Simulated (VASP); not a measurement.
# BN (P6_3mc) in VASP: electric field gradients with PBE

Aim: the electric field gradients of BN with PBE.

Program: VASP 6.6.1. These are calculated values, not measurements. Logs are shortened: lines on timing, memory, paths and dates and some standing lists are left out, and cuts for length are marked.

**1. The cell of the first run**

The structure is hexagonal, space group P6_3mc (No. 186). Conventional cell: a = 2.536 Å, b = 2.536 Å, c = 4.199 Å, α = 90.00°, β = 90.00°, γ = 120.00°. B (site symmetry 3m) has 4 N at 1.56 to 1.57 Å within 2.1 Å. Within 2.1 Å of N (site symmetry 3m) lie 4 B at 1.56 to 1.57 Å.

**2. Electric field gradients, PBE**

INCAR reads:

```
SYSTEM = BN
  PREC = Accurate
  ENCUT = 520
  EDIFF = 1E-8
  ISMEAR = -1
  SIGMA = 0.01
  LREAL = .False.
  LASPH = .True.
  NELM = 120
  ALGO = Normal
  ISIF = 2
  LWAVE = .False.
  LCHARG = .False.
  GGA = PE
  LEFG = .True.
  NBANDS = 16
  GGA_COMPAT = .False.
```

KPOINTS reads:

```
Automatic mesh
0
Gamma
  12 12 6
  0 0 0
```

POSCAR reads:

```
BN
1.0
    2.5359998164      0.0000000000      0.0000000000
   -1.2679999082      2.1962402650      0.0000000000
    0.0000000000      0.0000000000      4.1990000000
B N
2 2
Direct
    0.6666666667      0.3333333333      0.0000000000
    0.3333333333      0.6666666667      0.5000000000
    0.6666666667      0.3333333333      0.3750000000
    0.3333333333      0.6666666667      0.8750000000
```

Potentials or basis: VASP PAW PBE potentials, release 64 (B, N).

Command:

```bash
cat potpaw_PBE.64/B/POTCAR potpaw_PBE.64/N/POTCAR > POTCAR
mpirun -np 1 vasp_std > vasp.out
```

OUTCAR:

```text
SYSTEM = BN
   PREC = Accurate
   ENCUT = 520
   EDIFF = 1E-8
   ISMEAR = -1
   LREAL = .False.
   LASPH = .True.
   NELM = 120
   ISIF = 2
   GGA = PE

 ion  position               nearest neighbor table
   1  0.667  0.333  0.000-   4 1.56   4 1.56   4 1.56   3 1.57
   2  0.333  0.667  0.500-   3 1.56   3 1.56   3 1.56   4 1.57
   3  0.667  0.333  0.375-   2 1.56   2 1.56   2 1.56   1 1.57
   4  0.333  0.667  0.875-   1 1.56   1 1.56   1 1.56   2 1.57

  LATTYP: Found a hexagonal cell.
 ALAT       =     2.5359998164
 C/A-ratio  =     1.6557572177

  Lattice vectors:

 A1 = (   2.5359998164,   0.0000000000,   0.0000000000)
 A2 = (  -1.2679999082,   2.1962402650,   0.0000000000)
 A3 = (   0.0000000000,   0.0000000000,   4.1990000000)

Analysis of symmetry for initial positions (statically):
=====================================================================
 Subroutine PRICEL returns:
 Original cell was already a primitive cell.

 Routine SETGRP: Setting up the symmetry group for a
 hexagonal supercell.

 Subroutine GETGRP returns: Found 12 space group operations
 (whereof  6 operations were pure point group operations)
 out of a pool of 24 trial point group operations.

The static configuration has the point symmetry C_3v.
 The point group associated with its full space group is C_6v.

Analysis of symmetry for dynamics (positions and initial velocities):
=====================================================================
 Subroutine PRICEL returns:
 Original cell was already a primitive cell.

 Routine SETGRP: Setting up the symmetry group for a
 hexagonal supercell.

 Subroutine GETGRP returns: Found 12 space group operations
 (whereof  6 operations were pure point group operations)
 out of a pool of 24 trial point group operations.

The dynamic configuration has the point symmetry C_3v.
 The point group associated with its full space group is C_6v.

 Subroutine INISYM returns: Found 12 space group operations
 (whereof  6 operations are pure point group operations),
 and found     1 'primitive' translations

----------------------------------------------------------------------------------------

                                     Primitive cell

  volume of cell :      23.3870

  direct lattice vectors                    reciprocal lattice vectors
     2.535999816  0.000000000  0.000000000     0.394321795  0.227661795  0.000000000
    -1.267999908  2.196240265  0.000000000     0.000000000  0.455323589  0.000000000
     0.000000000  0.000000000  4.199000000     0.000000000  0.000000000  0.238151941

  length of vectors
     2.535999816  2.535999816  4.199000000     0.455323589  0.455323589  0.238151941

  position of ions in fractional coordinates (direct lattice)
     0.666666667  0.333333333  0.000000000
     0.333333333  0.666666667  0.500000000
     0.666666667  0.333333333  0.375000000
     0.333333333  0.666666667  0.875000000

  ion indices of the primitive-cell ions
   primitive index   ion index
                 1           1
                 2           2
                 3           3
                 4           4

----------------------------------------------------------------------------------------

 KPOINTS: Automatic mesh

Automatic generation of k-mesh.
 Grid dimensions read from file:
 generate k-points for:   12   12    6

 Generating k-lattice:

  Cartesian coordinates                     Fractional coordinates (reciprocal lattice)
     0.032860150  0.018971816  0.000000000     0.083333333  0.000000000  0.000000000
     0.000000000  0.037943632  0.000000000     0.000000000  0.083333333  0.000000000
     0.000000000  0.000000000  0.039691990     0.000000000  0.000000000  0.166666667

  Length of vectors
     0.037943632  0.037943632  0.039691990

  Shift w.r.t. Gamma in fractional coordinates (k-lattice)
     0.000000000  0.000000000  0.000000000

 Subroutine IBZKPT returns following result:
 ===========================================

 Found     76 irreducible k-points:

 Following reciprocal coordinates:
            Coordinates               Weight
  0.000000  0.000000  0.000000      1.000000
  0.083333 -0.000000  0.000000      6.000000
  0.166667  0.000000  0.000000      6.000000
  0.250000 -0.000000  0.000000      6.000000
  0.333333 -0.000000  0.000000      6.000000
  0.416667 -0.000000  0.000000      6.000000
[... 16 lines left out ...]
  0.250000 -0.000000  0.166667     12.000000
  0.333333 -0.000000  0.166667     12.000000
 [... further k-points ...]
   k-points           NKPTS =     76   k-points in BZ     NKDIM =     76   number of bands    NBANDS=     16
   number of dos      NEDOS =    301   number of ions     NIONS =      4
   total plane-waves  NPLWV =  12800
   dimension x,y,z NGX =    20 NGY =   20 NGZ =   32
   dimension x,y,z NGXF=    40 NGYF=   40 NGZF=   64
   ions per type =               2   2
   NGX,Y,Z   is equivalent  to a cutoff of  13.11, 13.11, 12.67 a.u.
   NGXF,Y,Z  is equivalent  to a cutoff of  26.22, 26.22, 25.34 a.u.
 SYSTEM =  BN
   PREC   = accura    normal or accurate (medium, high low for compatibility)
   ISTART =      0    job   : 0-new  1-cont  2-samecut
   ICHARG =      2    charge: 1-file 2-atom 10-const
   ISPIN  =      1    spin polarized calculation?
   LNONCOLLINEAR =      F non collinear calculations
   LSORBIT =      F    spin-orbit coupling
   LASPH  =      T    aspherical Exc in radial PAW
   ENCUT  =  520.0 eV  38.22 Ry    6.18 a.u.   4.72  4.72  7.81*2*pi/ulx,y,z
   NELM   =    120;   NELMIN=  2; NELMDL= -5     # of ELM steps
   EDIFF  = 0.1E-07   stopping-criterion for ELM
   LREAL  =      F    real-space projection
   EDIFFG = 0.1E-06   stopping-criterion for IOM
   NSW    =      0    number of steps for IOM
   IBRION =     -1    ionic relax: 0-MD 1-quasi-New 2-CG
   NFREE  =      0    steps in history (QN), initial steepest desc. (CG)
   ISIF   =      2    stress and relaxation
   ISYM   =      2    0-nonsym 1-usesym 2-fastsym
   POTIM  = 0.5000    time-step for ionic-motion
   TEBEG  =    0.0;   TEEND  =   0.0 temperature during run
   PSTRESS=    0.0 pullay stress
   NELECT =      16.0000    total number of electrons
   NUPDOWN=      -1.0000    fix difference up-down
   EMIN   =  10.00;   EMAX   =-10.00  energy-range for DOS
   EFERMI =   0.00;   METHOD = LEGACY
   ISMEAR =    -1;   SIGMA  =   0.01  broadening in eV -4-tet -1-fermi 0-gaus
   EFERMI_NEDOS =   21; number of points for ismear=-14 and -15
   IALGO  =     38    algorithm
   IMIX   =      4    mixing-type and parameters
     AMIX     =   0.40;   BMIX     =  1.00
     AMIX_MAG =   1.60;   BMIX_MAG =  1.00
  volume/ion in A,a.u.               =       5.85        39.46
  Fermi-wavevector in a.u.,A,eV,Ry     =   1.442524  2.725976 28.312047  2.080877
  Thomas-Fermi vector in A             =   2.561035
   LORBIT       =      0    0 simple, 1 ext, 2 COOP (PROOUT), +10 PAW based schemes
   GGA     = PE    functional components
   LHFCALC =     F    Hartree Fock is set to
   AEXX    =    0.0000 exact exchange contribution
   IVDW    =     0    specifies the selected vdW correction
   LEPSILON=     F    determine dielectric tensor
   LRPA    =     F    only Hartree local field effects (RPA)
 non-spin polarized calculation
  energy-cutoff  :      520.00
  volume of cell :       23.39
 maximum number of plane-waves:       652
 NGX is ok and might be reduce to    20

 number of electron      15.9999999 magnetization

 Free energy of the ion-electron system (eV)
  ---------------------------------------------------
  ext. energy  EPLUGINS =         0.00000000
  ---------------------------------------------------
  free energy    TOTEN  =       -34.81903660 eV

  energy without entropy =      -34.81903660  energy(sigma->0) =      -34.81903660

 E-fermi :   7.9747     XC(G=0): -12.8631

 val. band max:        7.6801775836   @ k =   0.0000   0.0000   0.0000
 cond. band min:      12.8803076844   @ k =   0.3333   0.3333   0.0000
 fundamental gap:      5.2001301008
 Fermi energy:         7.9746508406

 k-point     1 :       0.0000    0.0000    0.0000
  band No.  band energies     occupation
      1     -12.8379      2.00000
      2      -8.6439      2.00000
      3      -3.3269      2.00000
      4       5.5462      2.00000
      5       5.5462      2.00000
      6       7.4318      2.00000
[... 8 lines left out ...]
     15      19.6667      0.00000
     16      24.0233      0.00000

 k-point     2 :       0.0833   -0.0000    0.0000
  band No.  band energies     occupation
      1     -12.6853      2.00000
      2      -8.5265      2.00000
      3      -3.1757      2.00000
      4       4.8492      2.00000
      5       5.2597      2.00000
      6       7.1038      2.00000
[... 8 lines left out ...]
     15      20.1141      0.00000
     16      23.7886      0.00000

 k-point     3 :       0.1667    0.0000    0.0000
  band No.  band energies     occupation
      1     -12.2324      2.00000
      2      -8.1905      2.00000
      3      -2.7278      2.00000
      4       3.1720      2.00000
      5       4.5878      2.00000
      6       5.6805      2.00000
[... 8 lines left out ...]
     15      21.2781      0.00000
     16      23.1074      0.00000

 k-point     4 :       0.2500   -0.0000    0.0000
  band No.  band energies     occupation
      1     -11.4962      2.00000
      2      -7.6984      2.00000
      3      -2.0044      2.00000
      4       1.1838      2.00000
      5       3.8363      2.00000
      6       3.8992      2.00000
[... 8 lines left out ...]
     15      22.7841      0.00000
     16      23.2351      0.00000
[... 324 lines left out ...]
 k-point    22 :       0.1667    0.0000    0.1667
  band No.  band energies     occupation
      1     -12.0681      2.00000
      2      -8.7272      2.00000
      3      -1.9240      2.00000
      4       3.3173      2.00000
      5       4.7200      2.00000
      6       5.2444      2.00000
[... 8 lines left out ...]
     15      20.9606      0.00000
     16      23.1026      0.00000

 k-point    23 :       0.2500   -0.0000    0.1667
  band No.  band energies     occupation
      1     -11.3369      2.00000
      2      -8.1756      2.00000
      3      -1.3469      2.00000
      4       1.4022      2.00000
      5       3.4655      2.00000
      6       3.9759      2.00000
[... 8 lines left out ...]
     15      22.4457      0.00000
     16      23.3184      0.00000

 k-point    24 :       0.3333   -0.0000    0.1667
  band No.  band energies     occupation
      1     -10.3687      2.00000
      2      -7.5816      2.00000
      3      -1.1990      2.00000
      4       0.2558      2.00000
      5       1.6669      2.00000
      6       3.3485      2.00000
[... 8 lines left out ...]
     15      23.8547      0.00000
     16      24.1354      0.00000

 [... further k-points ...]

------------------------ aborting loop because EDIFF is reached ----------------------------------------

  FORCE on cell =-STRESS in cart. coord.  units (eV):
  Direction    XX          YY          ZZ          XY          YZ          ZX
  --------------------------------------------------------------------------------------
  -------------------------------------------------------------------------------------
  Total        1.2667150      1.2667150      1.0888761      0.0000000      0.0000000      0.0000000
  in kB       86.7789852     86.7789852     74.5957553      0.0000000      0.0000000      0.0000000
  external PRESSURE =      82.7179086 kB  Pullay stress =       0.0000000 kB

 VOLUME and BASIS-vectors are now :
 -----------------------------------------------------------------------------
  energy-cutoff  :      520.00
  volume of cell :       23.39
      direct lattice vectors                 reciprocal lattice vectors
     2.535999816  0.000000000  0.000000000     0.394321795  0.227661795  0.000000000
    -1.267999908  2.196240265  0.000000000     0.000000000  0.455323589  0.000000000
     0.000000000  0.000000000  4.199000000     0.000000000  0.000000000  0.238151941

 POSITION                                       TOTAL-FORCE (eV/Angst)
 -----------------------------------------------------------------------------------
      1.26800      0.73208      0.00000         0.000000     -0.000000      0.057839
     -0.00000      1.46416      2.09950         0.000000      0.000000      0.057839
      1.26800      0.73208      1.57462        -0.000000     -0.000000     -0.057839
     -0.00000      1.46416      3.67413        -0.000000      0.000000     -0.057839
 -----------------------------------------------------------------------------------
    total drift:                               -0.000000     -0.000000     -0.000013

  FREE ENERGIE OF THE ION-ELECTRON SYSTEM (eV)
  ---------------------------------------------------
  free  energy   TOTEN  =       -34.8190366014 eV

  energy  without entropy=      -34.8190366014  energy(sigma->0) =      -34.81903660

 Electric field gradients (V/A^2)
---------------------------------------------------------------------
 ion       V_xx      V_yy      V_zz      V_xy      V_xz      V_yz
---------------------------------------------------------------------
   1      -0.589    -0.589     1.178    -0.000     0.000    -0.000
   2      -0.589    -0.589     1.178    -0.000    -0.000     0.000
   3      -2.409    -2.410     4.819    -0.001    -0.000     0.000
   4      -2.409    -2.410     4.819    -0.001     0.000    -0.000
---------------------------------------------------------------------

 Electric field gradients after diagonalization (V/A^2)
 (convention: |V_zz| > |V_xx| > |V_yy|)
----------------------------------------------------------------------
 ion       V_xx      V_yy      V_zz     asymmetry (V_yy - V_xx)/ V_zz
----------------------------------------------------------------------
   1      -0.589    -0.589     1.178       0.000
   2      -0.589    -0.589     1.178       0.000
   3      -2.411    -2.409     4.819       0.000
   4      -2.411    -2.409     4.819       0.000
----------------------------------------------------------------------

           NMR quadrupolar parameters

 Cq : quadrupolar parameter    Cq=e*Q*V_zz/h
 eta: asymmetry parameters     (V_yy - V_xx)/ V_zz
 Q  : nuclear electric quadrupole moment in mb (millibarn)
----------------------------------------------------------------------
 ion       Cq(MHz)       eta       Q (mb)
----------------------------------------------------------------------
   1       0.003       0.000       1.000
   2       0.003       0.000       1.000
   3       0.012       0.000       1.000
   4       0.012       0.000       1.000
----------------------------------------------------------------------
```

It took 26 s on 1 thread of Intel Xeon 8481C, shared host; peak memory 0.14 GiB.

Results:

```
Free energy                             : -34.8190 eV
Pressure                                : 8.3 GPa
Largest force                           : 0.058 eV/Å
Band gap on the k mesh                  : 5.20 eV (least direct gap 8.35 eV)
Largest electric field gradient by atom : B +1.2; N +4.8 V/Å²
```

Forces on the atoms (eV/Å):
```
B    0.000  0.000  0.058
B    0.000  0.000  0.058
N    0.000  0.000 -0.058
N    0.000  0.000 -0.058
```

Stress tensor (GPa, compression positive):
```
8.68 0.00 0.00
0.00 8.68 0.00
0.00 0.00 7.46
```

Electric field gradients, principal values (V/Å²):
```csv
atom,least,middle,greatest (by size)
1 B,-0.589,-0.589,1.178
2 B,-0.589,-0.589,1.178
3 N,-2.409,-2.411,4.819
4 N,-2.409,-2.411,4.819
```

Caveat: the cell stands under pressure; without QUAD_EFG the Cq values of the log hold for a quadrupole moment of 1 mb, not for the nuclei. A k mesh can miss the band edges.
